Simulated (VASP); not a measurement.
# SiO2 (P3_221) in VASP: further runs

Runs on SiO2. Level: PBE. Tasks: single point.

All numbers are computed with VASP 6.6.1; they aren't measurements. Logs are shortened: lines on timing, memory, paths and dates and some standing lists are left out, and cuts for length are marked.

## 1. The cell of the first run

It takes space group P3_221 (No. 154, trigonal). Conventional cell: a = 5.021 Å, b = 5.021 Å, c = 5.509 Å, α = 90.00°, β = 90.00°, γ = 120.00°. Within 2.2 Å of Si (site symmetry 2) lie 4 O at 1.63 Å. O (site symmetry 1) has 2 Si at 1.63 Å within 2.2 Å.

## 2. Single point, PBE

File INCAR:

```
PREC = Accurate
ENCUT = 600
EDIFF = 1E-6
ISMEAR = 0
SIGMA = 0.01
LREAL = False
LASPH = True
NELM = 120
ALGO = Normal
ISIF = 2
LWAVE = False
LCHARG = False
GGA = PE
NBANDS = 63
GGA_COMPAT = False
```

File KPOINTS:

```
Automatic mesh
0
Gamma
  2 2 1
```

File POSCAR:

```
SiO2
1.0
    5.0208190284      0.0000000000      0.0000000000
   -2.5104095142      4.3481568264      0.0000000000
    0.0000000000      0.0000000000     11.0185484200
Si O
6 12
Direct
    0.0000000000      0.4764746600      0.1666666667
    0.5235253400      0.5235253400      0.0000000000
    0.4764746600      0.0000000000      0.3333333333
    0.0000000000      0.4764746600      0.6666666667
    0.5235253400      0.5235253400      0.5000000000
    0.4764746600      0.0000000000      0.8333333333
    0.1585800900      0.7441371900      0.2694252500
    0.5855571000      0.8414199100      0.4360919167
    0.2558628100      0.4144429000      0.1027585833
    0.4144429000      0.2558628100      0.3972414167
    0.8414199100      0.5855571000      0.0639080833
    0.7441371900      0.1585800900      0.2305747500
    0.1585800900      0.7441371900      0.7694252500
    0.5855571000      0.8414199100      0.9360919167
    0.2558628100      0.4144429000      0.6027585833
    0.4144429000      0.2558628100      0.8972414167
    0.8414199100      0.5855571000      0.5639080833
    0.7441371900      0.1585800900      0.7305747500
```

Potentials or basis: VASP PAW PBE potentials, release 64 (Si, O).

Command:

```sh
> cat potpaw_PBE.64/Si/POTCAR potpaw_PBE.64/O/POTCAR > POTCAR
> mpirun -np 1 vasp_std > vasp.out
```

OUTCAR:

```text
PREC = Accurate
   ENCUT = 600
   EDIFF = 1E-6
   ISMEAR = 0
   LREAL = False
   LASPH = True
   NELM = 120
   ISIF = 2
   GGA = PE

 ion  position               nearest neighbor table
   1  0.000  0.476  0.167-  12 1.63   9 1.63   7 1.63  11 1.63   3 3.12   3 3.12   2 3.12   2 3.12

   2  0.524  0.524  0.000-  11 1.63  14 1.63   9 1.63  16 1.63   1 3.12   1 3.12   6 3.12   6 3.12

   3  0.476  0.000  0.333-   7 1.63  10 1.63  12 1.63   8 1.63   1 3.12   1 3.12   5 3.12   5 3.12

   4  0.000  0.476  0.667-  18 1.63  15 1.63  13 1.63  17 1.63   6 3.12   6 3.12   5 3.12   5 3.12

   5  0.524  0.524  0.500-  17 1.63   8 1.63  15 1.63  10 1.63   4 3.12   4 3.12   3 3.12   3 3.12

   6  0.476  0.000  0.833-  13 1.63  16 1.63  18 1.63  14 1.63   4 3.12   4 3.12   2 3.12   2 3.12

   7  0.159  0.744  0.269-   3 1.63   1 1.63
   8  0.586  0.841  0.436-   5 1.63   3 1.63
   9  0.256  0.414  0.103-   1 1.63   2 1.63
  10  0.414  0.256  0.397-   3 1.63   5 1.63
  11  0.841  0.586  0.064-   2 1.63   1 1.63
  12  0.744  0.159  0.231-   1 1.63   3 1.63
  13  0.159  0.744  0.769-   6 1.63   4 1.63
  14  0.586  0.841  0.936-   2 1.63   6 1.63
  15  0.256  0.414  0.603-   4 1.63   5 1.63
  16  0.414  0.256  0.897-   6 1.63   2 1.63
  17  0.841  0.586  0.564-   5 1.63   4 1.63
  18  0.744  0.159  0.731-   4 1.63   6 1.63

  LATTYP: Found a hexagonal cell.
 ALAT       =     5.0208190284
 C/A-ratio  =     2.1945719130

  Lattice vectors:

 A1 = (   5.0208190284,   0.0000000000,   0.0000000000)
 A2 = (  -2.5104095142,   4.3481568264,   0.0000000000)
 A3 = (   0.0000000000,   0.0000000000,  11.0185484200)

Analysis of symmetry for initial positions (statically):
=====================================================================
 Subroutine PRICEL returns following result:

  LATTYP: Found a hexagonal cell.
 ALAT       =     5.0208190284
 C/A-ratio  =     1.0972859565

  Lattice vectors:

 A1 = (   5.0208190284,   0.0000000000,   0.0000000000)
 A2 = (  -2.5104095142,   4.3481568264,   0.0000000000)
 A3 = (   0.0000000000,   0.0000000000,   5.5092742100)

   2 primitive cells build up your supercell.

 Routine SETGRP: Setting up the symmetry group for a
 hexagonal supercell.

 Subroutine GETGRP returns: Found  6 space group operations
 (whereof  2 operations were pure point group operations)
 out of a pool of 24 trial point group operations.

The static configuration has the point symmetry C_2 .
 The point group associated with its full space group is D_3 .

Analysis of symmetry for dynamics (positions and initial velocities):
=====================================================================
 Subroutine PRICEL returns following result:

  LATTYP: Found a hexagonal cell.
 ALAT       =     5.0208190284
 C/A-ratio  =     1.0972859565

  Lattice vectors:

 A1 = (   5.0208190284,   0.0000000000,   0.0000000000)
 A2 = (  -2.5104095142,   4.3481568264,   0.0000000000)
 A3 = (   0.0000000000,   0.0000000000,   5.5092742100)

   2 primitive cells build up your supercell.

 Routine SETGRP: Setting up the symmetry group for a
 hexagonal supercell.

 Subroutine GETGRP returns: Found  6 space group operations
 (whereof  2 operations were pure point group operations)
 out of a pool of 24 trial point group operations.

The dynamic configuration has the point symmetry C_2 .
 The point group associated with its full space group is D_3 .

 Subroutine INISYM returns: Found  6 space group operations
 (whereof  2 operations are pure point group operations),
 and found     2 'primitive' translations

----------------------------------------------------------------------------------------

                                     Primitive cell

  volume of cell :     120.2747

  direct lattice vectors                    reciprocal lattice vectors
     5.020819028  0.000000000  0.000000000     0.199170692  0.114991253  0.000000000
    -2.510409514  4.348156826  0.000000000     0.000000000  0.229982505  0.000000000
     0.000000000  0.000000000  5.509274210     0.000000000  0.000000000  0.181512112

  length of vectors
     5.020819028  5.020819028  5.509274210     0.229982505  0.229982505  0.181512112

  position of ions in fractional coordinates (direct lattice)
     0.000000000  0.476474660  0.333333333
     0.523525340  0.523525340  0.000000000
     0.476474660  0.000000000  0.666666667
     0.158580090  0.744137190  0.538850500
     0.585557100  0.841419910  0.872183833
     0.255862810  0.414442900  0.205517167
     0.414442900  0.255862810  0.794482833
     0.841419910  0.585557100  0.127816167
     0.744137190  0.158580090  0.461149500

  ion indices of the primitive-cell ions
   primitive index   ion index
                 1           1
                 2           2
                 3           3
                 4           7
                 5          14
                 6           9
                 7          10
                 8          11
                 9          12

----------------------------------------------------------------------------------------

 KPOINTS: Automatic mesh

Automatic generation of k-mesh.
 Grid dimensions read from file:
 generate k-points for:    2    2    1

 Generating k-lattice:

  Cartesian coordinates                     Fractional coordinates (reciprocal lattice)
     0.099585346  0.057495626  0.000000000     0.500000000  0.000000000  0.000000000
     0.000000000  0.114991253  0.000000000     0.000000000  0.500000000  0.000000000
     0.000000000  0.000000000  0.090756056     0.000000000  0.000000000  1.000000000

  Length of vectors
     0.114991253  0.114991253  0.090756056

  Shift w.r.t. Gamma in fractional coordinates (k-lattice)
     0.000000000  0.000000000  0.000000000

 Subroutine IBZKPT returns following result:
 ===========================================

 Found      2 irreducible k-points:

 Following reciprocal coordinates:
            Coordinates               Weight
  0.000000  0.000000  0.000000      1.000000
  0.500000  0.000000  0.000000      3.000000
   k-points           NKPTS =      2   k-points in BZ     NKDIM =      2   number of bands    NBANDS=     63
   number of dos      NEDOS =    301   number of ions     NIONS =     18
   total plane-waves  NPLWV = 144000
   dimension x,y,z NGX =    40 NGY =   40 NGZ =   90
   dimension x,y,z NGXF=    80 NGYF=   80 NGZF=  180
   ions per type =               6  12
   NGX,Y,Z   is equivalent  to a cutoff of  13.24, 13.24, 13.58 a.u.
   NGXF,Y,Z  is equivalent  to a cutoff of  26.49, 26.49, 27.16 a.u.
 SYSTEM =  unknown system
   PREC   = accura    normal or accurate (medium, high low for compatibility)
   ISTART =      0    job   : 0-new  1-cont  2-samecut
   ICHARG =      2    charge: 1-file 2-atom 10-const
   ISPIN  =      1    spin polarized calculation?
   LNONCOLLINEAR =      F non collinear calculations
   LSORBIT =      F    spin-orbit coupling
   LASPH  =      T    aspherical Exc in radial PAW
   ENCUT  =  600.0 eV  44.10 Ry    6.64 a.u.  10.03 10.03 22.01*2*pi/ulx,y,z
   NELM   =    120;   NELMIN=  2; NELMDL= -5     # of ELM steps
   EDIFF  = 0.1E-05   stopping-criterion for ELM
   LREAL  =      F    real-space projection
   EDIFFG = 0.1E-04   stopping-criterion for IOM
   NSW    =      0    number of steps for IOM
   IBRION =     -1    ionic relax: 0-MD 1-quasi-New 2-CG
   NFREE  =      0    steps in history (QN), initial steepest desc. (CG)
   ISIF   =      2    stress and relaxation
   ISYM   =      2    0-nonsym 1-usesym 2-fastsym
   POTIM  = 0.5000    time-step for ionic-motion
   TEBEG  =    0.0;   TEEND  =   0.0 temperature during run
   PSTRESS=    0.0 pullay stress
   NELECT =      96.0000    total number of electrons
   NUPDOWN=      -1.0000    fix difference up-down
   EMIN   =  10.00;   EMAX   =-10.00  energy-range for DOS
   EFERMI =   0.00;   METHOD = LEGACY
   ISMEAR =     0;   SIGMA  =   0.01  broadening in eV -4-tet -1-fermi 0-gaus
   EFERMI_NEDOS =   21; number of points for ismear=-14 and -15
   IALGO  =     38    algorithm
   IMIX   =      4    mixing-type and parameters
     AMIX     =   0.40;   BMIX     =  1.00
     AMIX_MAG =   1.60;   BMIX_MAG =  1.00
  volume/ion in A,a.u.               =      13.36        90.18
  Fermi-wavevector in a.u.,A,eV,Ry     =   1.205306  2.277697 19.766023  1.452762
  Thomas-Fermi vector in A             =   2.341006
   LORBIT       =      0    0 simple, 1 ext, 2 COOP (PROOUT), +10 PAW based schemes
   GGA     = PE    functional components
   LHFCALC =     F    Hartree Fock is set to
   AEXX    =    0.0000 exact exchange contribution
   IVDW    =     0    specifies the selected vdW correction
   LEPSILON=     F    determine dielectric tensor
   LRPA    =     F    only Hartree local field effects (RPA)
 non-spin polarized calculation
 Gauss-broadening in eV      SIGMA  =   0.01
  energy-cutoff  :      600.00
  volume of cell :      240.55
 maximum number of plane-waves:      8040
   NGX = 21   NGY = 21   NGZ = 45

 number of electron      96.0000009 magnetization

 Free energy of the ion-electron system (eV)
  ---------------------------------------------------
  ext. energy  EPLUGINS =         0.00000000
  ---------------------------------------------------
  free energy    TOTEN  =      -142.32642675 eV

  energy without entropy =     -142.32642675  energy(sigma->0) =     -142.32642675

 E-fermi :   0.6647     XC(G=0):  -8.8973

 val. band max:        0.6170356792   @ k =   0.5000   0.0000   0.0000
 cond. band min:       6.3118963637   @ k =   0.0000   0.0000   0.0000
 fundamental gap:      5.6948606845
 Fermi energy:         0.6646854247

 k-point     1 :       0.0000    0.0000    0.0000
  band No.  band energies     occupation
      1     -18.6099      2.00000
      2     -18.1749      2.00000
      3     -18.1749      2.00000
      4     -17.1709      2.00000
      5     -17.1709      2.00000
      6     -16.5740      2.00000
[... 52 lines left out ...]
     59      11.0519      0.00000
     60      11.0559      0.00000

 k-point     2 :       0.5000    0.0000    0.0000
  band No.  band energies     occupation
      1     -18.1574      2.00000
      2     -18.1052      2.00000
      3     -17.7094      2.00000
      4     -17.6853      2.00000
      5     -17.2331      2.00000
      6     -17.1349      2.00000
[... 52 lines left out ...]
     59      10.8477      0.00000
     60      10.8725      0.00000
 [bands above 60 left out]

------------------------ aborting loop because EDIFF is reached ----------------------------------------

  FORCE on cell =-STRESS in cart. coord.  units (eV):
  Direction    XX          YY          ZZ          XY          YZ          ZX
  --------------------------------------------------------------------------------------
  -------------------------------------------------------------------------------------
  Total       -0.3866642     -0.3866642     -0.2489832      0.0000000      0.0000000      0.0000000
  in kB       -2.5753744     -2.5753744     -1.6583513      0.0000000      0.0000000      0.0000000
  external PRESSURE =      -2.2697000 kB  Pullay stress =       0.0000000 kB

 VOLUME and BASIS-vectors are now :
 -----------------------------------------------------------------------------
  energy-cutoff  :      600.00
  volume of cell :      240.55
      direct lattice vectors                 reciprocal lattice vectors
     5.020819028  0.000000000  0.000000000     0.199170692  0.114991253  0.000000000
    -2.510409514  4.348156826  0.000000000     0.000000000  0.229982505  0.000000000
     0.000000000  0.000000000 11.018548420     0.000000000  0.000000000  0.090756056

 POSITION                                       TOTAL-FORCE (eV/Angst)
 -----------------------------------------------------------------------------------
     -1.19615      2.07179      1.83642         0.006586     -0.011407     -0.000000
      1.31426      2.27637      0.00000         0.006586      0.011407     -0.000000
      2.39229      0.00000      3.67285        -0.013172      0.000000     -0.000000
     -1.19615      2.07179      7.34570         0.006586     -0.011407     -0.000000
      1.31426      2.27637      5.50927         0.006586      0.011407     -0.000000
      2.39229      0.00000      9.18212        -0.013172      0.000000     -0.000000
[... 10 lines left out ...]
      2.75463      2.54609      6.21345        -0.006687     -0.007077      0.008401
      3.33808      0.68953      8.04987        -0.002785      0.009329      0.008401
 -----------------------------------------------------------------------------------
    total drift:                               -0.000001     -0.000002      0.000000

  FREE ENERGIE OF THE ION-ELECTRON SYSTEM (eV)
  ---------------------------------------------------
  free  energy   TOTEN  =      -142.3264267544 eV

  energy  without entropy=     -142.3264267544  energy(sigma->0) =     -142.32642675
```

Run time: 2.2 min. Hardware: 1 thread of Intel Xeon 8259CL, shared host; peak memory 0.35 GiB.

Results:

```yaml
Free_energy: -142.3264 eV
Pressure: -0.2 GPa
Largest_force: 0.013 eV/Å
Band_gap_on_the_k_mesh: 5.69 eV
```

Forces in eV/Å, atoms in the order of the input:
```
Si   0.007 -0.011  0.000
Si   0.007  0.011  0.000
Si  -0.013  0.000  0.000
Si   0.007 -0.011  0.000
Si   0.007  0.011  0.000
Si  -0.013  0.000  0.000
O    0.009  0.002 -0.008
O   -0.003 -0.009 -0.008
O   -0.007  0.007 -0.008
O    0.009 -0.002  0.008
O   -0.007 -0.007  0.008
O   -0.003  0.009  0.008
O    0.009  0.002 -0.008
O   -0.003 -0.009 -0.008
O   -0.007  0.007 -0.008
O    0.009 -0.002  0.008
O   -0.007 -0.007  0.008
O   -0.003  0.009  0.008
```

Stress tensor (GPa, compression positive):
```
-0.26  0.00  0.00
 0.00 -0.26  0.00
 0.00  0.00 -0.17
```

Caveat: the k points lie up to 0.72 Å⁻¹ apart; an odd mesh through Γ misses points on the zone boundary, where band edges can lie.

## 3. Single point, PBE

File INCAR:

```
SYSTEM = SiO2
PREC     = Accurate       ! precision mode
ENCUT    = 600            ! plane-wave cutoff, eV
EDIFF    = 1E-6           ! SCF threshold, eV
ISMEAR   = -1             ! smearing method
SIGMA    = 0.01           ! smearing width, eV
LREAL    = .False.        ! projectors in reciprocal space
LASPH    = .True.         ! aspherical terms in the spheres
NELM     = 120            ! most SCF steps
ALGO     = Normal         ! electronic algorithm
ISIF     = 2              ! what is computed and relaxed
LWAVE    = .False.        ! write WAVECAR
LCHARG   = .False.        ! write CHGCAR
GGA      = PE             ! functional
NBANDS   = 63             ! bands
GGA_COMPAT= .False.
```

File KPOINTS:

```
regular mesh
0
Gamma
  2 2 1
  0 0 0
```

Changes to POSCAR since step 2:

```diff
@@ -2,4 +2,4 @@
 1.0
-    5.0208190284      0.0000000000      0.0000000000
-   -2.5104095142      4.3481568264      0.0000000000
+    5.0208190288     -0.0000000007      0.0000000000
+   -2.5104095150      4.3481568264      0.0000000000
     0.0000000000      0.0000000000     11.0185484200
```

Potentials or basis: VASP PAW PBE potentials, release 64 (Si, O).

Command:

```sh
> cat potpaw_PBE.64/Si/POTCAR potpaw_PBE.64/O/POTCAR > POTCAR
> mpirun -np 1 vasp_std > vasp.out
```

Run time: 2.1 min. Hardware: 1 thread of Intel Xeon 8259CL, shared host; peak memory 0.35 GiB.

It converged, with:

* Free energy: -142.3264 eV
* Pressure: -0.2 GPa
* Largest force: 0.013 eV/Å
* Band gap on the k mesh: 5.69 eV

Forces on the atoms (eV/Å):
```
Si   0.007 -0.011  0.000
Si   0.007  0.011  0.000
Si  -0.013  0.000  0.000
Si   0.007 -0.011  0.000
Si   0.007  0.011  0.000
Si  -0.013  0.000  0.000
O    0.009  0.002 -0.008
O   -0.003 -0.009 -0.008
O   -0.007  0.007 -0.008
O    0.009 -0.002  0.008
O   -0.007 -0.007  0.008
O   -0.003  0.009  0.008
O    0.009  0.002 -0.008
O   -0.003 -0.009 -0.008
O   -0.007  0.007 -0.008
O    0.009 -0.002  0.008
O   -0.007 -0.007  0.008
O   -0.003  0.009  0.008
```

Stress tensor (GPa, compression positive):
```
-0.26  0.00  0.00
 0.00 -0.26  0.00
 0.00  0.00 -0.17
```

Levels at points of the mesh, in eV from the valence-band top:
```tsv
k point	band 44	band 45	band 46	band 47	band 48	band 49	band 50	band 51	band 52	band 53
(0.00, 0.00, 0.00)	-0.32	-0.32	-0.11	-0.11	-0.11	5.69	7.59	7.59	8.79	9.09
(0.50, 0.00, 0.00)	-0.75	-0.58	-0.25	-0.19	0.00	7.85	8.40	8.64	8.96	9.42
```

Caveat: the k points lie up to 0.72 Å⁻¹ apart; an odd mesh through Γ misses points on the zone boundary, where band edges can lie.

## 4. Single point, PBE

File INCAR:

```
SYSTEM = SiO2
PREC = Accurate
ENCUT = 600
EDIFF = 1E-6
ISMEAR = -1
SIGMA = 0.01
LREAL = .False.
LASPH = .True.
NELM = 120
ALGO = Normal
ISIF = 2
LWAVE = .False.
LCHARG = .False.
GGA = PE
ISYM = 0
NBANDS = 63
GGA_COMPAT = .False.
```

File KPOINTS:

```
Automatic mesh
0
Gamma
  4 4 2
  0.5 0.5 0.5
```

POSCAR is that of step 3.

Command:

```sh
> cat potpaw_PBE.64/Si/POTCAR potpaw_PBE.64/O/POTCAR > POTCAR
> mpirun -np 1 vasp_std > vasp.out
```

Run time: 29 min. Hardware: 1 thread of Intel Xeon 8259CL, shared host; peak memory 0.78 GiB.

It converged, with:

* Free energy: -142.3370 eV
* Pressure: -0.2 GPa
* Largest force: 0.018 eV/Å
* Band gap on the k mesh: 6.09 eV

Forces in eV/Å, atoms in the order of the input:
```
Si   0.006 -0.011  0.000
Si   0.006  0.011  0.000
Si  -0.013  0.000  0.000
Si   0.006 -0.011  0.000
Si   0.006  0.011  0.000
Si  -0.013  0.000  0.000
O    0.016 -0.004 -0.006
O   -0.011 -0.012 -0.006
O   -0.005  0.016 -0.006
O    0.016  0.004  0.006
O   -0.005 -0.016  0.006
O   -0.011  0.012  0.006
O    0.016 -0.004 -0.006
O   -0.011 -0.012 -0.006
O   -0.005  0.016 -0.006
O    0.016  0.004  0.006
O   -0.005 -0.016  0.006
O   -0.011  0.012  0.006
```

Levels at points of the mesh, in eV from the valence-band top:
```csv
k point,band 46,band 47,band 48,band 49,band 50,band 51
"(0.12, 0.12, 0.25)",-0.25,-0.06,-0.05,6.49,7.34,8.54
```

Caveat: a shifted mesh leaves out Γ, where band edges can lie.

## 5. Overview

```tsv
k mesh	smearing	gap on the mesh (eV)	pressure (GPa)	largest force (eV/Å)
2 × 2 × 1	gaussian 0.01 eV	5.69	-0.2	0.01
2 × 2 × 1	fermi-dirac 0.01 eV	5.69	-0.2	0.01
4 × 4 × 2, shifted	fermi-dirac 0.01 eV	6.09	-0.2	0.02
```

Alike in all rows: task single point; level PBE; potentials or basis VASP PAW PBE potentials, release 64 (Si, O); no spin polarisation; cell a = 5.021, b = 5.021, c = 11.019 Å, angles 90.0, 90.0, 120.0°, 18 atoms; cutoff (eV) 600.

Caveats: some runs use coarse meshes; an odd mesh through Γ misses points on the zone boundary, where band edges can lie (at least some runs); a shifted mesh leaves out Γ, where band edges can lie (at least some runs).

Total energies depend on the potentials used, so only differences within one code and one set of settings carry meaning.
